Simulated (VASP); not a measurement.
# Lu (P6_3/mmc) in VASP: a series of runs

Lu is run at these levels: r2SCAN; tasks: single point.

All numbers are computed with VASP 6.6.1; they aren't measurements. Logs are shortened: lines on timing, memory, paths and dates and some standing lists are left out, and cuts for length are marked.

**1. The cell of the first run**

Symmetry: P6_3/mmc, No. 194, hexagonal system. Conventional cell: a = 3.505 Å, b = 3.505 Å, c = 5.450 Å, α = 90.00°, β = 90.00°, γ = 120.00°. Lu (site symmetry -6m2) has 12 Lu at 3.39 to 3.51 Å within 4.5 Å.

**2. Single point, r2SCAN**

POSCAR

```
Lu
1.0
    3.5054815780      0.0000000000      0.0000000000
   -1.7527407890      3.0358360990      0.0000000000
    0.0000000000      0.0000000000      5.4503897430
Lu
2
Direct
    0.3333333333      0.6666666667      0.2500000000
    0.6666666667      0.3333333333      0.7500000000
```

INCAR.step1

```
  PREC = Accurate
  ENCUT = 520
  ISMEAR = 0
  SIGMA = 0.1
  LREAL = F
  LASPH = T
  NELM = 80
  NBANDS = 32
  GGA = PE
  ALGO = Normal
  EDIFF = 1E-4
  LWAVE = T
  LCHARG = F
```

INCAR.step2

```
  PREC = Accurate
  ENCUT = 520
  EDIFF = 1E-6
  ISMEAR = 0
  SIGMA = 0.1
  LREAL = F
  LASPH = T
  NELM = 80
  ALGO = Normal
  ISIF = 2
  LWAVE = F
  LCHARG = F
  METAGGA = R2SCAN
  LMIXTAU = T
  NBANDS = 32
  ISTART = 1
```

KPOINTS

```
regular mesh
0
Gamma
  15 15 8
```

Potentials or basis: VASP PAW PBE potentials, release 64 (Lu).

Command:

```console
cat potpaw_PBE.64/Lu/POTCAR > POTCAR
cp INCAR.step1 INCAR
mpirun -np 1 vasp_std > vasp.out
cp INCAR.step2 INCAR
mpirun -np 1 vasp_std > vasp.out
```

OUTCAR:

```text
PREC = Accurate
   ENCUT = 520
   EDIFF = 1E-6
   ISMEAR = 0
   LREAL = F
   LASPH = T
   NELM = 80
   ISIF = 2
   METAGGA = R2SCAN
   ISTART = 1

 ion  position               nearest neighbor table
   1  0.333  0.667  0.250-   2 3.39   2 3.39   2 3.39   2 3.39   2 3.39   2 3.39
   2  0.667  0.333  0.750-   1 3.39   1 3.39   1 3.39   1 3.39   1 3.39   1 3.39

  LATTYP: Found a hexagonal cell.
 ALAT       =     3.5054815780
 C/A-ratio  =     1.5548191088

  Lattice vectors:

 A1 = (   3.5054815780,   0.0000000000,   0.0000000000)
 A2 = (  -1.7527407890,   3.0358360990,   0.0000000000)
 A3 = (   0.0000000000,   0.0000000000,   5.4503897430)

Analysis of symmetry for initial positions (statically):
=====================================================================
 Subroutine PRICEL returns:
 Original cell was already a primitive cell.

 Routine SETGRP: Setting up the symmetry group for a
 hexagonal supercell.

 Subroutine GETGRP returns: Found 24 space group operations
 (whereof 12 operations were pure point group operations)
 out of a pool of 24 trial point group operations.

The static configuration has the point symmetry D_3d.
 The point group associated with its full space group is D_6h.

Analysis of symmetry for dynamics (positions and initial velocities):
=====================================================================
 Subroutine PRICEL returns:
 Original cell was already a primitive cell.

 Routine SETGRP: Setting up the symmetry group for a
 hexagonal supercell.

 Subroutine GETGRP returns: Found 24 space group operations
 (whereof 12 operations were pure point group operations)
 out of a pool of 24 trial point group operations.

The dynamic configuration has the point symmetry D_3d.
 The point group associated with its full space group is D_6h.

 Subroutine INISYM returns: Found 24 space group operations
 (whereof 12 operations are pure point group operations),
 and found     1 'primitive' translations

----------------------------------------------------------------------------------------

                                     Primitive cell

  volume of cell :      58.0034

  direct lattice vectors                    reciprocal lattice vectors
     3.505481578  0.000000000  0.000000000     0.285267510  0.164699274  0.000000000
    -1.752740789  3.035836099  0.000000000     0.000000000  0.329398547  0.000000000
     0.000000000  0.000000000  5.450389743     0.000000000  0.000000000  0.183473118

  length of vectors
     3.505481578  3.505481578  5.450389743     0.329398547  0.329398547  0.183473118

  position of ions in fractional coordinates (direct lattice)
     0.333333333  0.666666667  0.250000000
     0.666666667  0.333333333  0.750000000

  ion indices of the primitive-cell ions
   primitive index   ion index
                 1           1
                 2           2

----------------------------------------------------------------------------------------

 KPOINTS: regular mesh

Automatic generation of k-mesh.
 Grid dimensions read from file:
 generate k-points for:   15   15    8

 Generating k-lattice:

  Cartesian coordinates                     Fractional coordinates (reciprocal lattice)
     0.019017834  0.010979952  0.000000000     0.066666667  0.000000000  0.000000000
     0.000000000  0.021959903  0.000000000     0.000000000  0.066666667  0.000000000
     0.000000000  0.000000000  0.022934140     0.000000000  0.000000000  0.125000000

  Length of vectors
     0.021959903  0.021959903  0.022934140

  Shift w.r.t. Gamma in fractional coordinates (k-lattice)
     0.000000000  0.000000000  0.000000000

 Subroutine IBZKPT returns following result:
 ===========================================

 Found    135 irreducible k-points:

 Following reciprocal coordinates:
            Coordinates               Weight
  0.000000  0.000000  0.000000      1.000000
  0.066667  0.000000  0.000000      6.000000
  0.133333 -0.000000  0.000000      6.000000
  0.200000 -0.000000  0.000000      6.000000
  0.266667 -0.000000  0.000000      6.000000
  0.333333  0.000000  0.000000      6.000000
[... 16 lines left out ...]
  0.333333  0.200000  0.000000     12.000000
  0.400000  0.200000  0.000000      6.000000
 [... further k-points ...]
   k-points           NKPTS =    135   k-points in BZ     NKDIM =    135   number of bands    NBANDS=     32
   number of dos      NEDOS =    301   number of ions     NIONS =      2
   total plane-waves  NPLWV =  32928
   dimension x,y,z NGX =    28 NGY =   28 NGZ =   42
   dimension x,y,z NGXF=    56 NGYF=   56 NGZF=   84
   ions per type =               2
   NGX,Y,Z   is equivalent  to a cutoff of  13.28, 13.28, 12.81 a.u.
   NGXF,Y,Z  is equivalent  to a cutoff of  26.56, 26.56, 25.62 a.u.
 SYSTEM =  unknown system
   PREC   = accura    normal or accurate (medium, high low for compatibility)
   ISTART =      1    job   : 0-new  1-cont  2-samecut
   ICHARG =      0    charge: 1-file 2-atom 10-const
   ISPIN  =      1    spin polarized calculation?
   LNONCOLLINEAR =      F non collinear calculations
   LSORBIT =      F    spin-orbit coupling
   LASPH  =      T    aspherical Exc in radial PAW
   ENCUT  =  520.0 eV  38.22 Ry    6.18 a.u.   6.52  6.52 10.13*2*pi/ulx,y,z
   NELM   =     80;   NELMIN=  2; NELMDL=  0     # of ELM steps
   EDIFF  = 0.1E-05   stopping-criterion for ELM
   LREAL  =      F    real-space projection
   EDIFFG = 0.1E-04   stopping-criterion for IOM
   NSW    =      0    number of steps for IOM
   IBRION =     -1    ionic relax: 0-MD 1-quasi-New 2-CG
   NFREE  =      0    steps in history (QN), initial steepest desc. (CG)
   ISIF   =      2    stress and relaxation
   ISYM   =      2    0-nonsym 1-usesym 2-fastsym
   POTIM  = 0.5000    time-step for ionic-motion
   TEBEG  =    0.0;   TEEND  =   0.0 temperature during run
   PSTRESS=    0.0 pullay stress
   NELECT =      50.0000    total number of electrons
   NUPDOWN=      -1.0000    fix difference up-down
   EMIN   =  10.00;   EMAX   =-10.00  energy-range for DOS
   EFERMI =   0.00;   METHOD = LEGACY
   ISMEAR =     0;   SIGMA  =   0.10  broadening in eV -4-tet -1-fermi 0-gaus
   EFERMI_NEDOS =   21; number of points for ismear=-14 and -15
   IALGO  =     38    algorithm
   IMIX   =      4    mixing-type and parameters
     AMIX     =   0.40;   BMIX     =  1.00
     AMIX_MAG =   1.60;   BMIX_MAG =  1.00
  volume/ion in A,a.u.               =      29.00       195.71
  Fermi-wavevector in a.u.,A,eV,Ry     =   1.558046  2.944280 33.028248  2.427508
  Thomas-Fermi vector in A             =   2.661608
   LORBIT       =      0    0 simple, 1 ext, 2 COOP (PROOUT), +10 PAW based schemes
   METAGGA = R2SCAN    functional components
   LHFCALC =     F    Hartree Fock is set to
   AEXX    =    0.0000 exact exchange contribution
   IVDW    =     0    specifies the selected vdW correction
   LEPSILON=     F    determine dielectric tensor
   LRPA    =     F    only Hartree local field effects (RPA)
 non-spin polarized calculation
 Gauss-broadening in eV      SIGMA  =   0.10
  energy-cutoff  :      520.00
  volume of cell :       58.00
 maximum number of plane-waves:      1604
 NGX is ok and might be reduce to    28

 number of electron      49.9999997 magnetization

 Free energy of the ion-electron system (eV)
  ---------------------------------------------------
  ext. energy  EPLUGINS =         0.00000000
  ---------------------------------------------------
  free energy    TOTEN  =       -76.12219848 eV

  energy without entropy =      -76.10532234  energy(sigma->0) =      -76.11376041

 E-fermi :   2.1687     XC(G=0): -11.6224

 val. band max:        2.1672016412   @ k =   0.4000   0.0000   0.2500
 cond. band min:       2.1692859310   @ k =   0.3333   0.2667   0.5000
 fundamental gap:      0.0020842898
 Fermi energy:         2.1687282494

 k-point     1 :       0.0000    0.0000    0.0000
  band No.  band energies     occupation
      1     -55.6930      2.00000
      2     -55.6530      2.00000
      3     -26.0018      2.00000
      4     -25.5455      2.00000
      5     -25.5455      2.00000
      6     -25.4573      2.00000
[... 24 lines left out ...]
     31       5.9541      0.00000
     32       5.9541      0.00000

 k-point     2 :       0.0667    0.0000    0.0000
  band No.  band energies     occupation
      1     -55.6919      2.00000
      2     -55.6526      2.00000
      3     -25.9943      2.00000
      4     -25.5600      2.00000
      5     -25.5506      2.00000
      6     -25.4728      2.00000
[... 24 lines left out ...]
     31       5.7794      0.00000
     32       5.8330      0.00000

 k-point     3 :       0.1333   -0.0000    0.0000
  band No.  band energies     occupation
      1     -55.6886      2.00000
      2     -55.6517      2.00000
      3     -25.9724      2.00000
      4     -25.6012      2.00000
      5     -25.5648      2.00000
      6     -25.5158      2.00000
[... 24 lines left out ...]
     31       5.7246      0.00000
     32       5.8210      0.00000

 k-point     4 :       0.2000   -0.0000    0.0000
  band No.  band energies     occupation
      1     -55.6837      2.00000
      2     -55.6504      2.00000
      3     -25.9381      2.00000
      4     -25.6623      2.00000
      5     -25.5849      2.00000
      6     -25.5776      2.00000
[... 24 lines left out ...]
     31       6.1486      0.00000
     32       6.2968      0.00000

 k-point     5 :       0.2667   -0.0000    0.0000
  band No.  band energies     occupation
      1     -55.6777      2.00000
      2     -55.6492      2.00000
      3     -25.8946      2.00000
      4     -25.7329      2.00000
      5     -25.6462      2.00000
      6     -25.6073      2.00000
[... 584 lines left out ...]
     31       7.2182      0.00000
     32       8.1887      0.00000

 k-point    22 :       0.2667    0.2000    0.0000
  band No.  band energies     occupation
      1     -55.6648      2.00000
      2     -55.6487      2.00000
      3     -25.8093      2.00000
      4     -25.7875      2.00000
      5     -25.7646      2.00000
      6     -25.6569      2.00000
[... 24 lines left out ...]
     31       7.6738      0.00000
     32       8.9018      0.00000

 k-point    23 :       0.3333    0.2000    0.0000
  band No.  band energies     occupation
      1     -55.6604      2.00000
      2     -55.6497      2.00000
      3     -25.8413      2.00000
      4     -25.7626      2.00000
      5     -25.7455      2.00000
      6     -25.6923      2.00000
[... 24 lines left out ...]
     31       7.9852      0.00000
     32       9.0043      0.00000

 k-point    24 :       0.4000    0.2000    0.0000
  band No.  band energies     occupation
      1     -55.6585      2.00000
      2     -55.6504      2.00000
      3     -25.8524      2.00000
      4     -25.7562      2.00000
      5     -25.7251      2.00000
      6     -25.7109      2.00000
[... 24 lines left out ...]
     31       8.1128      0.00000
     32       8.8659      0.00000

 [... further k-points ...]
[... 5 lines left out ...]
  --------------------------------------------------------------------------------------
  -------------------------------------------------------------------------------------
  Total        0.1038245      0.1038245      0.1611509      0.0000000      0.0000000     -0.0000000
  in kB        2.8678517      2.8678517      4.4513309      0.0000000      0.0000000     -0.0000000
  external PRESSURE =       3.3956781 kB  Pullay stress =       0.0000000 kB

 VOLUME and BASIS-vectors are now :
 -----------------------------------------------------------------------------
  energy-cutoff  :      520.00
  volume of cell :       58.00
      direct lattice vectors                 reciprocal lattice vectors
     3.505481578  0.000000000  0.000000000     0.285267510  0.164699274  0.000000000
    -1.752740789  3.035836099  0.000000000     0.000000000  0.329398547  0.000000000
     0.000000000  0.000000000  5.450389743     0.000000000  0.000000000  0.183473118

 POSITION                                       TOTAL-FORCE (eV/Angst)
 -----------------------------------------------------------------------------------
     -0.00000      2.02389      1.36260        -0.000000      0.000000      0.000000
      1.75274      1.01195      4.08779         0.000000     -0.000000      0.000000
 -----------------------------------------------------------------------------------
    total drift:                                0.000000     -0.000000      0.000000

  FREE ENERGIE OF THE ION-ELECTRON SYSTEM (eV)
  ---------------------------------------------------
  free  energy   TOTEN  =       -76.1221984779 eV

  energy  without entropy=      -76.1053223420  energy(sigma->0) =      -76.11376041
```

It took 7.5 min on 1 thread of Intel Xeon 6975P-C (Granite Rapids), shared host; peak memory 0.33 GiB.

Results:

* Free energy: -76.1222 eV
* Pressure: 0.3 GPa
* Band gap on the k mesh: zero (bands 25 and 26 overlap by 2.03 eV)

Caveat: the PAW data sets were made with another functional, which shifts forces and pressure a little; spin-orbit coupling is left out, which moves the levels of the heavy elements.

**3. Single point, r2SCAN (29.87 Å³/atom)**

This run uses another cell than the first one, of 29.87 Å³/atom.

POSCAR

```
Lu
1.0
    3.5373347059      0.0000000000      0.0000000000
   -1.7686673530      3.0634217170      0.0000000000
    0.0000000000      0.0000000000      5.5132520982
Lu
2
Direct
    0.3333333333      0.6666666667      0.2500000000
    0.6666666667      0.3333333333      0.7500000000
```

INCAR.step1

```
PREC = Accurate
ENCUT = 520
ISMEAR = 0
SIGMA = 0.1
LREAL = False
LASPH = True
NELM = 80
NBANDS = 32
GGA = PE
ALGO = Normal
EDIFF = 1E-4
LWAVE = True
LCHARG = False
```

INCAR.step2

```
PREC = Accurate
ENCUT = 520
EDIFF = 1E-6
ISMEAR = 0
SIGMA = 0.1
LREAL = False
LASPH = True
NELM = 80
ALGO = Normal
ISIF = 2
LWAVE = False
LCHARG = True
METAGGA = R2SCAN
LMIXTAU = True
LELF = True
LVHAR = True
NBANDS = 32
ISTART = 1
```

KPOINTS

```
Automatic mesh
0
Gamma
  15 15 8
```

Potentials or basis: VASP PAW PBE potentials, release 64 (Lu).

Command:

```console
cat potpaw_PBE.64/Lu/POTCAR > POTCAR
cp INCAR.step1 INCAR
mpirun -np 1 vasp_std > vasp.out
cp INCAR.step2 INCAR
mpirun -np 1 vasp_std > vasp.out
```

It took 7.8 min on 1 thread of Intel Xeon 6975P-C (Granite Rapids), shared host; peak memory 0.34 GiB.

The run converged. Its results:

* Free energy: -76.1206 eV
* Pressure: -1.1 GPa
* Band gap on the k mesh: zero (bands 25 and 26 overlap by 1.95 eV)

Levels at points of the mesh, in eV from the Fermi level:
| k point | band 23 | band 24 | band 25 | band 26 | band 27 | band 28 |
| --- | --- | --- | --- | --- | --- | --- |
| (0.00, 0.00, 0.00) | -5.08 | -2.35 | 0.48 | 2.42 | 2.42 | 2.90 |
| (0.00, 0.00, 0.50) | -4.51 | -4.51 | 1.36 | 1.36 | 2.33 | 2.33 |

Caveat: the PAW data sets were made with another functional, which shifts forces and pressure a little; spin-orbit coupling is left out, which moves the levels of the heavy elements.
